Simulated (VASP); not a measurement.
# Bi2Te2Pb2S3 (P-3m1) in VASP: electric field gradients with PBE

Aim: the electric field gradients of Bi2Te2Pb2S3 with PBE.

Everything below comes from runs of VASP 6.6.1. Logs are shortened: lines on timing, memory, paths and dates and some standing lists are left out, and cuts for length are marked.

## 1. The cell of the first run

Symmetry: P-3m1, No. 164, trigonal system. The conventional cell has a = 4.261 Å, b = 4.261 Å, c = 33.818 Å, α = 90.00°, β = 90.00°, γ = 120.00°. Bi (site symmetry 3m) has 3 S at 3.02 Å and 3 Te at 3.04 Å within 4.0 Å. Bi (site symmetry 3m) has 3 S at 3.02 Å and 3 Te at 3.04 Å within 4.0 Å. Within 4.0 Å of Te (site symmetry 3m) lie 3 Bi at 3.04 Å and 3 Te at 3.89 Å. Te (site symmetry 3m) has 3 Bi at 3.04 Å and 3 Te at 3.89 Å within 4.0 Å. Within 3.9 Å of Pb (site symmetry 3m) lie 6 S at 2.99 to 3.00 Å. Within 3.9 Å of Pb (site symmetry -3m) lie 6 S at 2.99 Å. Within 3.9 Å of Pb (site symmetry -3m) lie 6 S at 2.99 Å. Within 3.9 Å of S (site symmetry 3m) lie 3 Pb at 2.99 Å and 3 Bi at 3.02 Å.

## 2. Electric field gradients, PBE

File INCAR:

```
SYSTEM = Bi2Te2Pb2S3
PREC = Accurate
ENCUT = 520
EDIFF = 1E-8
ISMEAR = 1
SIGMA = 0.01
LREAL = Auto
LASPH = .TRUE.
NELM = 60
ALGO = Normal
ISIF = 2
LWAVE = .FALSE.
LCHARG = .FALSE.
GGA = PE
LEFG = .TRUE.
NELECT = 175.0
NBANDS = 103
```

File KPOINTS:

```
Automatic mesh
0
G
  8 8 1
  0 0 0
```

File POSCAR:

```
Bi2Te2Pb2S3
1.0
    4.2605200000      0.0000000000      0.0000000000
   -2.1302600000      3.6897185533      0.0000000000
    0.0000000000      0.0000000000     33.8179700000
Bi Te Pb S
4 4 4 6
Direct
    0.3333333333      0.6666666667      0.2029348125
    0.6666666667      0.3333333333      0.7970651875
    0.3333333333      0.6666666667      0.3980702282
    0.6666666667      0.3333333333      0.6019297718
    0.3333333333      0.6666666667      0.7440841264
    0.6666666667      0.3333333333      0.2559158736
    0.0000000000      0.0000000000      0.3450701075
    0.0000000000      0.0000000000      0.6549298925
    0.3333333333      0.6666666667      0.8989631430
    0.6666666667      0.3333333333      0.1010368570
    0.0000000000      0.0000000000      0.0000000000
    0.0000000000      0.0000000000      0.5000000000
    0.0000000000      0.0000000000      0.8488224881
    0.0000000000      0.0000000000      0.1511775119
    0.3333333333      0.6666666667      0.0504411393
    0.6666666667      0.3333333333      0.9495588607
    0.3333333333      0.6666666667      0.5502435530
    0.6666666667      0.3333333333      0.4497564470
```

Potentials or basis: VASP PAW PBE potentials, release 64 (Bi_d, Te, Pb_d, S).

Run with:

```bash
$ cat potpaw_PBE.64/Bi_d/POTCAR potpaw_PBE.64/Te/POTCAR potpaw_PBE.64/Pb_d/POTCAR potpaw_PBE.64/S/POTCAR > POTCAR
$ mpirun -np 1 vasp_std > vasp.out
```

OUTCAR:

```text
SYSTEM = Bi2Te2Pb2S3
   PREC = Accurate
   ENCUT = 520
   EDIFF = 1E-8
   ISMEAR = 1
   LREAL = Auto
   LASPH = .TRUE.
   NELM = 60
   ISIF = 2
   GGA = PE
   NELECT = 175.0

 ion  position               nearest neighbor table
   1  0.333  0.667  0.203-  14 3.02  14 3.02  14 3.02   6 3.04   6 3.04   6 3.04
   2  0.667  0.333  0.797-  13 3.02  13 3.02  13 3.02   5 3.04   5 3.04   5 3.04
   3  0.333  0.667  0.398-  18 3.02  18 3.02  18 3.02   7 3.04   7 3.04   7 3.04
   4  0.667  0.333  0.602-  17 3.02  17 3.02  17 3.02   8 3.04   8 3.04   8 3.04
   5  0.333  0.667  0.744-   2 3.04   2 3.04   2 3.04
   6  0.667  0.333  0.256-   1 3.04   1 3.04   1 3.04
   7  0.000  0.000  0.345-   3 3.04   3 3.04   3 3.04
   8  0.000  0.000  0.655-   4 3.04   4 3.04   4 3.04
   9  0.333  0.667  0.899-  13 2.99  13 2.99  13 2.99  16 3.00  16 3.00  16 3.00
  10  0.667  0.333  0.101-  14 2.99  14 2.99  14 2.99  15 3.00  15 3.00  15 3.00
  11  0.000  0.000  0.000-  15 2.99  16 2.99  15 2.99  16 2.99  16 2.99  15 2.99
  12  0.000  0.000  0.500-  17 2.99  18 2.99  17 2.99  18 2.99  18 2.99  17 2.99
  13  0.000  0.000  0.849-   9 2.99   9 2.99   9 2.99   2 3.02   2 3.02   2 3.02
  14  0.000  0.000  0.151-  10 2.99  10 2.99  10 2.99   1 3.02   1 3.02   1 3.02
  15  0.333  0.667  0.050-  11 2.99  11 2.99  11 2.99  10 3.00  10 3.00  10 3.00
  16  0.667  0.333  0.950-  11 2.99  11 2.99  11 2.99   9 3.00   9 3.00   9 3.00
  17  0.333  0.667  0.550-  12 2.99  12 2.99  12 2.99   4 3.02   4 3.02   4 3.02
  18  0.667  0.333  0.450-  12 2.99  12 2.99  12 2.99   3 3.02   3 3.02   3 3.02

  LATTYP: Found a hexagonal cell.
 ALAT       =     4.2605200000
 C/A-ratio  =     7.9375217110

  Lattice vectors:

 A1 = (   4.2605200000,   0.0000000000,   0.0000000000)
 A2 = (  -2.1302600000,   3.6897185533,   0.0000000000)
 A3 = (   0.0000000000,   0.0000000000,  33.8179700000)

Analysis of symmetry for initial positions (statically):
=====================================================================
 Subroutine PRICEL returns:
 Original cell was already a primitive cell.

 Routine SETGRP: Setting up the symmetry group for a
 hexagonal supercell.

 Subroutine GETGRP returns: Found 12 space group operations
 (whereof 12 operations were pure point group operations)
 out of a pool of 24 trial point group operations.

[... 1209 lines left out ...]

  FORCE on cell =-STRESS in cart. coord.  units (eV):
  Direction    XX          YY          ZZ          XY          YZ          ZX
  --------------------------------------------------------------------------------------
  -------------------------------------------------------------------------------------
  Total       -9.5509376     -9.5509376     -8.9847953      0.0000000      0.0000000      0.0000000
  in kB      -28.7841365    -28.7841365    -27.0779254      0.0000000      0.0000000      0.0000000
  external PRESSURE =     -28.2153995 kB  Pullay stress =       0.0000000 kB

 VOLUME and BASIS-vectors are now :
 -----------------------------------------------------------------------------
  energy-cutoff  :      520.00
  volume of cell :      531.62
      direct lattice vectors                 reciprocal lattice vectors
     4.260520000  0.000000000  0.000000000     0.234713134  0.135511691  0.000000000
    -2.130260000  3.689718553  0.000000000     0.000000000  0.271023382  0.000000000
     0.000000000  0.000000000 33.817970000     0.000000000  0.000000000  0.029570078

 POSITION                                       TOTAL-FORCE (eV/Angst)
 -----------------------------------------------------------------------------------
     -0.00000      2.45981      6.86284        -0.000000      0.000000      0.079995
      2.13026      1.22991     26.95513         0.000000     -0.000000     -0.079995
     -0.00000      2.45981     13.46193        -0.000000      0.000000     -0.095338
      2.13026      1.22991     20.35604         0.000000     -0.000000      0.095338
     -0.00000      2.45981     25.16341        -0.000000     -0.000000     -0.052265
      2.13026      1.22991      8.65456        -0.000000      0.000000      0.052265
[... 10 lines left out ...]
     -0.00000      2.45981     18.60812        -0.000000     -0.000000     -0.028381
      2.13026      1.22991     15.20985        -0.000000      0.000000      0.028381
 -----------------------------------------------------------------------------------
    total drift:                                0.000000      0.000000      0.000000

  FREE ENERGIE OF THE ION-ELECTRON SYSTEM (eV)
  ---------------------------------------------------
  free  energy   TOTEN  =       -79.4858268400 eV

  energy  without entropy=      -79.4854523726  energy(sigma->0) =      -79.48570202

 Electric field gradients (V/A^2)
---------------------------------------------------------------------
 ion       V_xx      V_yy      V_zz      V_xy      V_xz      V_yz
---------------------------------------------------------------------
   1     -15.237   -15.235    30.472     0.001    -0.000     0.000
   2     -15.237   -15.235    30.472     0.001    -0.000     0.000
   3     -16.049   -16.048    32.097     0.001     0.000    -0.000
   4     -16.049   -16.048    32.097     0.001     0.000    -0.000
   5     -41.740   -41.741    83.481    -0.000     0.000    -0.000
   6     -41.740   -41.741    83.481    -0.000     0.000    -0.000
[... 10 lines left out ...]
  17      -1.560    -1.560     3.119     0.000    -0.000     0.000
  18      -1.560    -1.560     3.119     0.000    -0.000     0.000
---------------------------------------------------------------------

 Electric field gradients after diagonalization (V/A^2)
 (convention: |V_zz| > |V_xx| > |V_yy|)
----------------------------------------------------------------------
 ion       V_xx      V_yy      V_zz     asymmetry (V_yy - V_xx)/ V_zz
----------------------------------------------------------------------
   1     -15.237   -15.235    30.472       0.000
   2     -15.237   -15.235    30.472       0.000
   3     -16.050   -16.047    32.097       0.000
   4     -16.050   -16.047    32.097       0.000
   5     -41.741   -41.740    83.481       0.000
   6     -41.741   -41.740    83.481       0.000
[... 10 lines left out ...]
  17      -1.560    -1.560     3.119       0.000
  18      -1.560    -1.560     3.119       0.000
----------------------------------------------------------------------

           NMR quadrupolar parameters

 Cq : quadrupolar parameter    Cq=e*Q*V_zz/h
 eta: asymmetry parameters     (V_yy - V_xx)/ V_zz
 Q  : nuclear electric quadrupole moment in mb (millibarn)
----------------------------------------------------------------------
 ion       Cq(MHz)       eta       Q (mb)
----------------------------------------------------------------------
   1       0.074       0.000       1.000
   2       0.074       0.000       1.000
   3       0.078       0.000       1.000
   4       0.078       0.000       1.000
   5       0.202       0.000       1.000
   6       0.202       0.000       1.000
[... 10 lines left out ...]
  17       0.008       0.000       1.000
  18       0.008       0.000       1.000
----------------------------------------------------------------------
```

OSZICAR:

```text
N       E                     dE             d eps       ncg     rms          rms(c)
DAV:   1     0.202446247231E+04    0.20245E+04   -0.78020E+04  2060   0.174E+03
DAV:   2     0.261149469170E+03   -0.17633E+04   -0.17091E+04  2108   0.475E+02
DAV:   3    -0.527819355853E+02   -0.31393E+03   -0.30024E+03  2524   0.221E+02
[... 18 lines left out ...]
DAV:  22    -0.794858268910E+02    0.15848E-05   -0.49444E-06  2448   0.901E-03    0.961E-03
DAV:  23    -0.794858268843E+02    0.67084E-08   -0.28187E-06  2858   0.534E-03    0.523E-03
DAV:  24    -0.794858270942E+02   -0.20993E-06   -0.54672E-07  2392   0.273E-03    0.528E-03
DAV:  25    -0.794858268891E+02    0.20509E-06   -0.26820E-07  2250   0.168E-03    0.317E-03
DAV:  26    -0.794858268371E+02    0.52030E-07   -0.33564E-07  2632   0.239E-03    0.144E-03
DAV:  27    -0.794858268400E+02   -0.29140E-08   -0.51480E-08  1817   0.610E-04
   1 F= -.79485827E+02 E0= -.79485702E+02  d E =-.374467E-03
```

Run time: 25 min. Hardware: 1 thread of Intel Xeon (Emerald Rapids), shared host; peak memory 0.78 GiB.

What came out:

| Property | Result |
| --- | --- |
| Free energy | -79.4858 eV |
| Largest force | 0.095 eV/Å |
| Largest electric field gradient by atom | Bi +30.5, +32.1 (each value once); Te +83.5, +88.1 (each value once); Pb +8.9, +6.0, +10.9 (each value once); S +2.2, -1.6, +3.1 (each value once) V/Å² |

Forces on the atoms (eV/Å):
```
Bi   0.000  0.000  0.080
Bi   0.000  0.000 -0.080
Bi   0.000  0.000 -0.095
Bi   0.000  0.000  0.095
Te   0.000  0.000 -0.052
Te   0.000  0.000  0.052
Te   0.000  0.000 -0.052
Te   0.000  0.000  0.052
Pb   0.000  0.000  0.010
Pb   0.000  0.000 -0.010
Pb   0.000  0.000  0.000
Pb   0.000  0.000  0.000
S    0.000  0.000  0.060
S    0.000  0.000 -0.060
S    0.000  0.000 -0.008
S    0.000  0.000  0.008
S    0.000  0.000 -0.028
S    0.000  0.000  0.028
```

Levels at points of the mesh, in eV from the Fermi level:
```csv
k point,band 85,band 86,band 87,band 88,band 89,band 90
"(0.00, 0.00, 0.00)",-0.28,0.00,0.19,0.51,0.93,1.30
"(0.50, 0.00, 0.00)",-0.68,-0.58,-0.21,0.14,1.37,1.75
```

Electric field gradients, principal values (V/Å²):
| atom | least | middle | greatest (by size) |
| --- | --- | --- | --- |
| 1 Bi | -15.235 | -15.237 | 30.472 |
| 2 Bi | -15.235 | -15.237 | 30.472 |
| 3 Bi | -16.047 | -16.050 | 32.097 |
| 4 Bi | -16.047 | -16.050 | 32.097 |
| 5 Te | -41.740 | -41.741 | 83.481 |
| 6 Te | -41.740 | -41.741 | 83.481 |
| 7 Te | -44.040 | -44.040 | 88.080 |
| 8 Te | -44.040 | -44.040 | 88.080 |
| 9 Pb | -4.429 | -4.431 | 8.860 |
| 10 Pb | -4.429 | -4.431 | 8.860 |
| 11 Pb | -3.001 | -3.004 | 6.006 |
| 12 Pb | -5.466 | -5.469 | 10.935 |
| 13 S | -1.080 | -1.081 | 2.161 |
| 14 S | -1.080 | -1.081 | 2.161 |
| 15 S | 0.779 | 0.780 | -1.559 |
| 16 S | 0.779 | 0.780 | -1.559 |
| 17 S | -1.560 | -1.560 | 3.119 |
| 18 S | -1.560 | -1.560 | 3.119 |

Caveat: the cell carries a net charge on a neutralising background, which shifts energy and pressure; the cell is charged against a uniform background, so pressure and absolute levels hang on convention; without QUAD_EFG the Cq values of the log hold for a quadrupole moment of 1 mb, not for the nuclei; spin-orbit coupling is left out, which moves the levels of the heavy elements; this functional lacks dispersion, which binds layers or chains, so the pressure and a relaxed spacing across them are unreliable; an odd number of electrons without spin polarisation forces a metal; a magnetic or distorted state may lie lower.
